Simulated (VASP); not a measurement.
Be2SeO4, 7 atoms in the cell. It takes space group P4/mmm (No. 123, tetragonal). The conventional cell has a = 4.533 Å, b = 4.533 Å, c = 5.981 Å, α = 90.00°, β = 90.00°, γ = 90.00°. Within 1.9 Å of Be (site symmetry mmm) lie 2 O at 1.42 Å. Se (site symmetry 4/mmm) has 4 Be at 2.27 Å and 8 O at 2.68 Å within 3.0 Å. O (site symmetry 2mm) has 1 Be at 1.42 Å within 1.9 Å. The cell was generated, and may not be a known phase.

```yaml
Program: VASP 6.6.1
Task: single point
Functional: PBE
Potentials_or_basis: VASP PAW PBE potentials, release 64 (Be, Se, O)
Cutoff: 600 eV
k_mesh: 3 × 3 × 2
Occupations: gaussian, width 0.15 eV
Spin: no spin polarisation
Dipole_correction: no
Further_INCAR_settings: ALGO = Normal; EDIFF = 1e-06; NBANDS = 26
```

Potentials or basis: VASP PAW PBE potentials, release 64 (Be, Se, O).

Launch:

```bash
$ cat potpaw_PBE.64/Be/POTCAR potpaw_PBE.64/Se/POTCAR potpaw_PBE.64/O/POTCAR > POTCAR
$ mpirun -np 1 vasp_std > vasp.out
```

Hardware: 1 thread of Intel(R) Xeon(R) Processor (Emerald Rapids), with other jobs on the host.

Task: How long does it take, and how much memory?

Result: It took 32 s on 1 thread of Intel(R) Xeon(R) Processor (Emerald Rapids) (shared host), peak memory 0.24 GiB. Counts: scf iterations 16, k points 6.
